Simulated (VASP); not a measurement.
A run of VASP 6.6.1 is set up as follows.

Contents of INCAR:

```
SYSTEM = CdSe
PREC = Accurate ; ENCUT = 500
EDIFF = 1E-6 ; ISMEAR = 0
SIGMA = 0.1 ; LREAL = .False.
LASPH = .True. ; NELM = 120
ALGO = Normal ; ISIF = 2
LWAVE = .False. ; LCHARG = .False.
GGA = PS ; NBANDS = 46
GGA_COMPAT = .False.
```

KPOINTS

```
Automatic mesh
0
Gamma
  4 4 4
  0 0 0
```

Contents of POSCAR:

```
CdSe
1.0
    4.1608655538      0.0000000000      0.0000000000
    0.0000000000      6.7867482235      0.0000000000
    0.0000000000      0.0000000000      7.6556575446
Cd Se
4 4
Direct
    0.5000000000      0.0000000000      0.0000000000
    1.0000000000      0.5000000000      0.1666680000
    1.0000000000      0.0000000000      0.5000041000
    0.5000000000      0.5000000000      0.6666587000
    0.5000000000      0.6230000000      0.0000000000
    1.0000000000      0.1230000000      0.1666680000
    1.0000000000      0.6230000000      0.5000041000
    0.5000000000      0.1230000000      0.6666587000
```

Potentials or basis: VASP PAW PBE potentials, release 64 (Cd, Se).

Launch:

```sh
$ cat potpaw_PBE.64/Cd/POTCAR potpaw_PBE.64/Se/POTCAR > POTCAR
$ mpirun -np 1 vasp_std > vasp.out
```

Q: What does it give for the largest force?

A: 0.475 eV/Å.

Q: Estimate the pressure.

A: 3.0 GPa.

Stress tensor (GPa, compression positive):
```
 4.39  0.00  0.00
 0.00  4.83  0.00
 0.00  0.00 -0.30
```

Caveat: the stress differs along the axes, from -0 to 5 GPa; the PAW data sets were made with another functional, which shifts forces and pressure a little.

Time and hardware: the PBEsol single point behind this (8 atoms in its input) took 4 min on one MPI rank of virtual AMD Turin. The host was shared with other jobs.
